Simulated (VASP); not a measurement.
# Be3Te2Se (I-4m2) in VASP: single point with PBE

Aim: the single point of Be3Te2Se with PBE.

All numbers are computed with VASP 6.6.1; they aren't measurements. Logs are shortened: lines on timing, memory, paths and dates and some standing lists are left out, and cuts for length are marked.

## 1. The cell of the first run

The structure is tetragonal, space group I-4m2 (No. 119). The conventional cell has a = 3.926 Å, b = 3.926 Å, c = 16.349 Å, α = 90.00°, β = 90.00°, γ = 90.00°. Be (site symmetry -4m2) has 4 Te at 2.43 Å within 3.2 Å. Within 3.1 Å of Be (site symmetry 2mm) lie 2 Se at 2.31 Å and 2 Te at 2.43 Å. Within 3.2 Å of Te (site symmetry 2mm) lie 4 Be at 2.43 Å. Within 3.1 Å of Se (site symmetry -4m2) lie 4 Be at 2.31 Å.

## 2. Single point, PBE

The input, INCAR:

```
SYSTEM = Be3Te2Se
PREC = Accurate ; ENCUT = 600
EDIFF = 1E-6 ; ISMEAR = 0
SIGMA = 0.1 ; LREAL = .FALSE.
LASPH = .TRUE. ; NELM = 120
ALGO = Normal ; ISIF = 2
LWAVE = .FALSE. ; LCHARG = .TRUE.
GGA = PE ; LELF = .TRUE.
LVHAR = .TRUE. ; NBANDS = 21
GGA_COMPAT = .FALSE.
```

The input, KPOINTS:

```
Automatic mesh
0
G
  6 6 6
  0 0 0
```

The input, POSCAR:

```
Be3Te2Se
1.0
   -1.9631936634      1.9631936634      8.1744492287
    1.9631936634     -1.9631936634      8.1744492287
    1.9631936634      1.9631936634     -8.1744492287
Be Te Se
3 2 1
Direct
    0.7500000000      0.2500000000      0.5000000000
    0.0742254798      0.5742254798      0.5000000000
    0.4257745202      0.9257745202      0.5000000000
    0.6623149473      0.6623149473      0.0000000000
    0.3376850527      0.3376850527      0.0000000000
    0.0000000000      0.0000000000      0.0000000000
```

Potentials or basis: VASP PAW PBE potentials, release 64 (Be, Te, Se).

The run is started by

```sh
> cat potpaw_PBE.64/Be/POTCAR potpaw_PBE.64/Te/POTCAR potpaw_PBE.64/Se/POTCAR > POTCAR
> mpirun -np 1 vasp_std > vasp.out
```

OUTCAR:

```text
SYSTEM = Be3Te2Se
   PREC = Accurate
   ENCUT = 600
   EDIFF = 1E-6
   ISMEAR = 0
   LREAL = .FALSE.
   LASPH = .TRUE.
   NELM = 120
   ISIF = 2
   GGA = PE

 ion  position               nearest neighbor table
   1  0.750  0.250  0.500-   5 2.43   4 2.43   5 2.43   4 2.43
   2  0.074  0.574  0.500-   6 2.31   6 2.31   4 2.43   4 2.43
   3  0.426  0.926  0.500-   6 2.31   6 2.31   5 2.43   5 2.43
   4  0.662  0.662  0.000-   1 2.43   1 2.43   2 2.43   2 2.43
   5  0.338  0.338  0.000-   1 2.43   1 2.43   3 2.43   3 2.43
   6  0.000  0.000  0.000-   2 2.31   3 2.31   2 2.31   3 2.31

  LATTYP: Found a body centered tetragonal cell.
 ALAT       =     3.9263873268
 C/A-ratio  =     4.1638526963

  Lattice vectors:

 A1 = (  -1.9631936634,   1.9631936634,   8.1744492287)
 A2 = (   1.9631936634,  -1.9631936634,   8.1744492287)
 A3 = (   1.9631936634,   1.9631936634,  -8.1744492287)

Analysis of symmetry for initial positions (statically):
=====================================================================
 Subroutine PRICEL returns:
 Original cell was already a primitive cell.

 Routine SETGRP: Setting up the symmetry group for a
 body centered tetragonal supercell.

 Subroutine GETGRP returns: Found  8 space group operations
 (whereof  8 operations were pure point group operations)
 out of a pool of 16 trial point group operations.

The static configuration has the point symmetry D_2d.

Analysis of symmetry for dynamics (positions and initial velocities):
=====================================================================
 Subroutine PRICEL returns:
 Original cell was already a primitive cell.

 Routine SETGRP: Setting up the symmetry group for a
 body centered tetragonal supercell.

 Subroutine GETGRP returns: Found  8 space group operations
 (whereof  8 operations were pure point group operations)
 out of a pool of 16 trial point group operations.

The dynamic configuration has the point symmetry D_2d.

 Subroutine INISYM returns: Found  8 space group operations
 (whereof  8 operations are pure point group operations),
 and found     1 'primitive' translations

----------------------------------------------------------------------------------------

                                     Primitive cell

  volume of cell :     126.0215

  direct lattice vectors                    reciprocal lattice vectors
    -1.963193663  1.963193663  8.174449229     0.000000000  0.254687049  0.061166200
     1.963193663 -1.963193663  8.174449229     0.254687049  0.000000000  0.061166200
     1.963193663  1.963193663 -8.174449229     0.254687049  0.254687049  0.000000000

  length of vectors
     8.633068916  8.633068916  8.633068916     0.261928992  0.261928992  0.360181878

  position of ions in fractional coordinates (direct lattice)
     0.750000000  0.250000000  0.500000000
     0.074225480  0.574225480  0.500000000
     0.425774520  0.925774520  0.500000000
     0.662314947  0.662314947  0.000000000
     0.337685053  0.337685053  0.000000000
     0.000000000  0.000000000  0.000000000

  ion indices of the primitive-cell ions
   primitive index   ion index
                 1           1
                 2           2
                 3           3
                 4           4
                 5           5
                 6           6

----------------------------------------------------------------------------------------

 KPOINTS: Automatic mesh

Automatic generation of k-mesh.
 Grid dimensions read from file:
 generate k-points for:    6    6    6

 Generating k-lattice:

  Cartesian coordinates                     Fractional coordinates (reciprocal lattice)
     0.000000000  0.042447841  0.010194367     0.166666667  0.000000000  0.000000000
     0.042447841  0.000000000  0.010194367     0.000000000  0.166666667  0.000000000
     0.042447841  0.042447841  0.000000000     0.000000000  0.000000000  0.166666667

  Length of vectors
     0.043654832  0.043654832  0.060030313

  Shift w.r.t. Gamma in fractional coordinates (k-lattice)
     0.000000000  0.000000000  0.000000000

 Subroutine IBZKPT returns following result:
 ===========================================

 Found     30 irreducible k-points:

 Following reciprocal coordinates:
            Coordinates               Weight
  0.000000  0.000000  0.000000      1.000000
  0.166667  0.000000 -0.000000      8.000000
  0.333333  0.000000 -0.000000      8.000000
  0.500000  0.000000 -0.000000      4.000000
  0.166667  0.166667 -0.000000      8.000000
  0.333333  0.166667 -0.000000     16.000000
[... 16 lines left out ...]
 -0.333333 -0.333333  0.166667      8.000000
 -0.166667 -0.333333  0.166667      8.000000
 [... further k-points ...]
   k-points           NKPTS =     30   k-points in BZ     NKDIM =     30   number of bands    NBANDS=     21
   number of dos      NEDOS =    301   number of ions     NIONS =      6
   total plane-waves  NPLWV = 343000
   dimension x,y,z NGX =    70 NGY =   70 NGZ =   70
   dimension x,y,z NGXF=   140 NGYF=  140 NGZF=  140
   ions per type =               3   2   1
   NGX,Y,Z   is equivalent  to a cutoff of  13.48, 13.48, 13.48 a.u.
   NGXF,Y,Z  is equivalent  to a cutoff of  26.96, 26.96, 26.96 a.u.
 SYSTEM =  Be3Te2Se
   PREC   = accura    normal or accurate (medium, high low for compatibility)
   ISTART =      0    job   : 0-new  1-cont  2-samecut
   ICHARG =      2    charge: 1-file 2-atom 10-const
   ISPIN  =      1    spin polarized calculation?
   LNONCOLLINEAR =      F non collinear calculations
   LSORBIT =      F    spin-orbit coupling
   LASPH  =      T    aspherical Exc in radial PAW
   ENCUT  =  600.0 eV  44.10 Ry    6.64 a.u.  17.24 17.24 17.24*2*pi/ulx,y,z
   NELM   =    120;   NELMIN=  2; NELMDL= -5     # of ELM steps
   EDIFF  = 0.1E-05   stopping-criterion for ELM
   LREAL  =      F    real-space projection
   EDIFFG = 0.1E-04   stopping-criterion for IOM
   NSW    =      0    number of steps for IOM
   IBRION =     -1    ionic relax: 0-MD 1-quasi-New 2-CG
   NFREE  =      0    steps in history (QN), initial steepest desc. (CG)
   ISIF   =      2    stress and relaxation
   ISYM   =      2    0-nonsym 1-usesym 2-fastsym
   POTIM  = 0.5000    time-step for ionic-motion
   TEBEG  =    0.0;   TEEND  =   0.0 temperature during run
   PSTRESS=    0.0 pullay stress
   NELECT =      24.0000    total number of electrons
   NUPDOWN=      -1.0000    fix difference up-down
   EMIN   =  10.00;   EMAX   =-10.00  energy-range for DOS
   EFERMI =   0.00;   METHOD = LEGACY
   ISMEAR =     0;   SIGMA  =   0.10  broadening in eV -4-tet -1-fermi 0-gaus
   EFERMI_NEDOS =   21; number of points for ismear=-14 and -15
   IALGO  =     38    algorithm
   IMIX   =      4    mixing-type and parameters
     AMIX     =   0.40;   BMIX     =  1.00
     AMIX_MAG =   1.60;   BMIX_MAG =  1.00
  volume/ion in A,a.u.               =      21.00       141.74
  Fermi-wavevector in a.u.,A,eV,Ry     =   0.941883  1.779901 12.070323  0.887144
  Thomas-Fermi vector in A             =   2.069438
   LORBIT       =      0    0 simple, 1 ext, 2 COOP (PROOUT), +10 PAW based schemes
   GGA     = PE    functional components
   LHFCALC =     F    Hartree Fock is set to
   AEXX    =    0.0000 exact exchange contribution
   IVDW    =     0    specifies the selected vdW correction
   LEPSILON=     F    determine dielectric tensor
   LRPA    =     F    only Hartree local field effects (RPA)
 non-spin polarized calculation
 Gauss-broadening in eV      SIGMA  =   0.10
  energy-cutoff  :      600.00
  volume of cell :      126.02
 maximum number of plane-waves:      4224
 NGX is ok and might be reduce to    70

 number of electron      24.0000000 magnetization

 Free energy of the ion-electron system (eV)
  ---------------------------------------------------
  ext. energy  EPLUGINS =         0.00000000
  ---------------------------------------------------
  free energy    TOTEN  =       -23.91188388 eV

  energy without entropy =      -23.91188388  energy(sigma->0) =      -23.91188388

 E-fermi :   4.9157     XC(G=0):  -9.0825

 val. band max:        4.4689749124   @ k =   0.0000   0.0000   0.0000
 cond. band min:       6.4801948674   @ k =   0.5000   0.5000   0.5000
 fundamental gap:      2.0112199550
 Fermi energy:         4.9156695738

 k-point     1 :       0.0000    0.0000    0.0000
  band No.  band energies     occupation
      1      -8.8554      2.00000
      2      -7.0843      2.00000
      3      -6.4901      2.00000
      4       0.3960      2.00000
      5       0.6275      2.00000
      6       1.6411      2.00000
[... 13 lines left out ...]
     20       8.5728      0.00000
     21      12.3815      0.00000

 k-point     2 :       0.1667    0.0000   -0.0000
  band No.  band energies     occupation
      1      -8.7459      2.00000
      2      -6.9895      2.00000
      3      -6.3727      2.00000
      4      -0.1046      2.00000
      5       0.3469      2.00000
      6       1.5673      2.00000
[... 13 lines left out ...]
     20       9.9994      0.00000
     21      11.0340      0.00000

 k-point     3 :       0.3333    0.0000   -0.0000
  band No.  band energies     occupation
      1      -8.5041      2.00000
      2      -6.7079      2.00000
      3      -6.2129      2.00000
      4      -0.7619      2.00000
      5      -0.5039      2.00000
      6       1.0100      2.00000
[... 13 lines left out ...]
     20      10.8460      0.00000
     21      11.0552      0.00000
[... 457 lines left out ...]
 k-point    23 :      -0.3333   -0.3333    0.1667
  band No.  band energies     occupation
      1      -8.6303      2.00000
      2      -6.9836      2.00000
      3      -6.1623      2.00000
      4      -0.1955      2.00000
      5       0.6266      2.00000
      6       0.9085      2.00000
[... 13 lines left out ...]
     20      10.4313      0.00000
     21      10.6999      0.00000

 k-point    24 :      -0.1667   -0.3333    0.1667
  band No.  band energies     occupation
      1      -8.7338      2.00000
      2      -7.0885      2.00000
      3      -6.2690      2.00000
      4      -0.2532      2.00000
      5       0.6324      2.00000
      6       1.2703      2.00000
[... 13 lines left out ...]
     20      10.1719      0.00000
     21      10.7248      0.00000

 [... further k-points ...]

------------------------ aborting loop because EDIFF is reached ----------------------------------------

  FORCE on cell =-STRESS in cart. coord.  units (eV):
  Direction    XX          YY          ZZ          XY          YZ          ZX
  --------------------------------------------------------------------------------------
  -------------------------------------------------------------------------------------
  Total       -0.4167471     -0.4167471      0.2693132      0.0000000      0.0000000      0.0000000
  in kB       -5.2983223     -5.2983223      3.4239185      0.0000000      0.0000000      0.0000000
  external PRESSURE =      -2.3909087 kB  Pullay stress =       0.0000000 kB

 VOLUME and BASIS-vectors are now :
 -----------------------------------------------------------------------------
  energy-cutoff  :      600.00
  volume of cell :      126.02
      direct lattice vectors                 reciprocal lattice vectors
    -1.963193663  1.963193663  8.174449229     0.000000000  0.254687049  0.061166200
     1.963193663 -1.963193663  8.174449229     0.254687049  0.000000000  0.061166200
     1.963193663  1.963193663 -8.174449229     0.254687049  0.254687049  0.000000000

 POSITION                                       TOTAL-FORCE (eV/Angst)
 -----------------------------------------------------------------------------------
      0.00000      1.96319      4.08722        -0.000000     -0.000000     -0.000000
      1.96319      0.00000      1.21350         0.000000      0.000000      0.033047
      1.96319     -0.00000      6.96094        -0.000000     -0.000000     -0.033047
      0.00000      0.00000     10.82812         0.000000      0.000000      0.015032
      0.00000      0.00000      5.52078        -0.000000     -0.000000     -0.015032
      0.00000      0.00000      0.00000        -0.000000     -0.000000     -0.000000
 -----------------------------------------------------------------------------------
    total drift:                                0.000000     -0.000000     -0.000000

  FREE ENERGIE OF THE ION-ELECTRON SYSTEM (eV)
  ---------------------------------------------------
  free  energy   TOTEN  =       -23.9118838784 eV

  energy  without entropy=      -23.9118838784  energy(sigma->0) =      -23.91188388
```

Run time: 9.1 min. Hardware: 1 thread of Intel Xeon 8481C, shared host; peak memory 0.72 GiB.

Results:

| Quantity | Value |
| --- | --- |
| Free energy | -23.9119 eV |
| Pressure | -0.2 GPa |
| Largest force | 0.033 eV/Å |
| Band gap on the k mesh | 2.01 eV (least direct gap 2.10 eV) |

Forces on the atoms (eV/Å):
```
Be   0.000  0.000  0.000
Be   0.000  0.000  0.033
Be   0.000  0.000 -0.033
Te   0.000  0.000  0.015
Te   0.000  0.000 -0.015
Se   0.000  0.000  0.000
```

Caveat: spin-orbit coupling is left out, which moves the levels of the heavy elements.
